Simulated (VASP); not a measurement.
Input of a VASP 6.6.1 run:

The input INCAR:

```
ALGO     = Normal         # electronic algorithm
EDIFF    = 1E-6           # SCF threshold, eV
ENCUT    = 520            # plane-wave cutoff, eV
GGA      = PE             # functional
ISIF     = 2              # what is computed and relaxed
ISMEAR   = 0              # smearing method
LASPH    = True           # aspherical terms in the spheres
LCHARG   = True           # write CHGCAR
LELF     = True           # ELF
LREAL    = False          # projectors in reciprocal space
LVHAR    = True         
LWAVE    = False          # write WAVECAR
NBANDS   = 36             # bands
NELM     = 100            # most SCF steps
PREC     = Accurate       # precision mode
SIGMA    = 0.1            # smearing width, eV
```

Contents of KPOINTS:

```
k-points
0
Gamma
  4 4 2
```

Contents of POSCAR:

```
ScHBr2
1.0
    5.2707024341      0.0004154670     -0.0044568932
    0.0002876585      5.2858167583     -0.0066775028
   -0.0070686245     -0.0097191409      7.8198249147
Sc H Br
2 2 4
Direct
    1.0023168172      0.9775016226      0.4998334843
   -0.0033289320     -0.0146229399     -0.0001100561
    1.0008253757      0.0227164245      0.2502887716
    1.0005409688      0.0223008825      0.7495571452
    0.5020311578      0.9953276757      0.4964307135
    0.4977498254      0.0052961156     -0.0034096652
    0.0025162582      0.4921923051      0.5037147457
   -0.0026514710      0.4992879139      0.0036948610
```

Potentials or basis: VASP PAW PBE potentials, release 64 (Sc_sv, H, Br).

Run with:

```sh
$ cat potpaw_PBE.64/Sc_sv/POTCAR potpaw_PBE.64/H/POTCAR potpaw_PBE.64/Br/POTCAR > POTCAR
$ mpirun -np 1 vasp_std > vasp.out
```

Task: Estimate the pressure.

Result: 0.1 GPa.

Task: Estimate the largest force.

Result: 0.009 eV/Å.

Stress tensor (GPa, compression positive):
```
 0.06  0.00  0.01
 0.00  0.18 -0.01
 0.01 -0.01  0.06
```

Run time: the PBE single point behind this (8 atoms in its input) took 72 s on one MPI rank of Intel Xeon 6975P-C (Granite Rapids). The host was shared, so the time is rough.
